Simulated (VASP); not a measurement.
Set up this calculation in VASP 6.6.1, as the native input.

- Task: single point
- Functional: r2SCAN
- Potentials or basis: VASP PAW PBE potentials, release 64 (Mo_sv, Se)
- Cutoff: 520 eV
- k mesh: 12 × 12 × 6
- Occupations: gaussian, width 0.1 eV
- Spin: no spin polarisation
- Hubbard terms: Mo d U = 4.38 eV
- Dipole correction: no
- Further INCAR settings: ALGO = Normal; EDIFF = 1e-06; NBANDS = 28

MoSe:

```xyz
4
Lattice="4.0051 0.0000 0.0000 -2.0025 3.4685 0.0000 0.0000 0.0000 6.8191" Properties=species:S:1:pos:R:3 pbc="T T T"
Mo    0.0000    0.0000    0.0000
Mo    0.0000    0.0000    3.4096
Se    0.0000    2.3123    1.7048
Se    2.0025    1.1562    5.1144
```

The input as run:

POSCAR

```
MoSe
1.0
    4.0050742913      0.0000000000      0.0000000000
   -2.0025371456      3.4684960803      0.0000000000
    0.0000000000      0.0000000000      6.8191364434
Mo Se
2 2
Direct
    0.0000000000      0.0000000000      0.0000000000
    0.0000000000      0.0000000000      0.5000000000
    0.3333333333      0.6666666667      0.2500000000
    0.6666666667      0.3333333333      0.7500000000
```

INCAR.step1

```
PREC     = Accurate       # precision mode
ENCUT    = 520            # plane-wave cutoff, eV
ISMEAR   = 0              # smearing method
SIGMA    = 0.1            # smearing width, eV
LREAL    = False          # projectors in reciprocal space
LASPH    = True           # aspherical terms in the spheres
NELM     = 150            # most SCF steps
LMAXMIX  = 4              # l up to which the mixer works
LDAU     = True           # DFT+U
LDAUTYPE = 2            
LDAUL    = 2 -1           # shell
LDAUU    = 4.38 0         # U, eV
LDAUJ    = 0 0          
NBANDS   = 28             # bands
GGA      = PE             # functional
ALGO     = Normal         # electronic algorithm
EDIFF    = 1E-4           # SCF threshold, eV
LWAVE    = True           # write WAVECAR
LCHARG   = False          # write CHGCAR
```

INCAR.step2

```
PREC     = Accurate       # precision mode
ENCUT    = 520            # plane-wave cutoff, eV
EDIFF    = 1E-6           # SCF threshold, eV
ISMEAR   = 0              # smearing method
SIGMA    = 0.1            # smearing width, eV
LREAL    = False          # projectors in reciprocal space
LASPH    = True           # aspherical terms in the spheres
NELM     = 150            # most SCF steps
ALGO     = Normal         # electronic algorithm
ISIF     = 2              # what is computed and relaxed
LWAVE    = False          # write WAVECAR
LCHARG   = False          # write CHGCAR
LMAXMIX  = 4              # l up to which the mixer works
LDAU     = True           # DFT+U
LDAUTYPE = 2            
LDAUL    = 2 -1           # shell
LDAUU    = 4.38 0         # U, eV
LDAUJ    = 0 0          
LDAUPRINT= 1            
METAGGA  = R2SCAN         # meta-GGA
LMIXTAU  = True         
NBANDS   = 28             # bands
ISTART   = 1
```

KPOINTS

```
Automatic mesh
0
Gamma
  12 12 6
```

Potentials or basis: VASP PAW PBE potentials, release 64 (Mo_sv, Se).

Launch:

```bash
$ cat potpaw_PBE.64/Mo_sv/POTCAR potpaw_PBE.64/Se/POTCAR > POTCAR
$ cp INCAR.step1 INCAR
$ mpirun -np 1 vasp_std > vasp.out
$ cp INCAR.step2 INCAR
$ mpirun -np 1 vasp_std > vasp.out
```

It gave:

| Property | Result |
| --- | --- |
| Pressure | -11.3 GPa |
| Band gap on the k mesh | zero (bands 20 and 21 overlap by 0.59 eV) |

Caveat: the cell stands under tension; the PAW data sets were made with another functional, which shifts forces and pressure a little; U without spin polarisation on a metal has little footing.

Wall time 13 min on 1 thread of Intel Xeon 8259CL, on a shared host, peak memory 0.34 GiB.
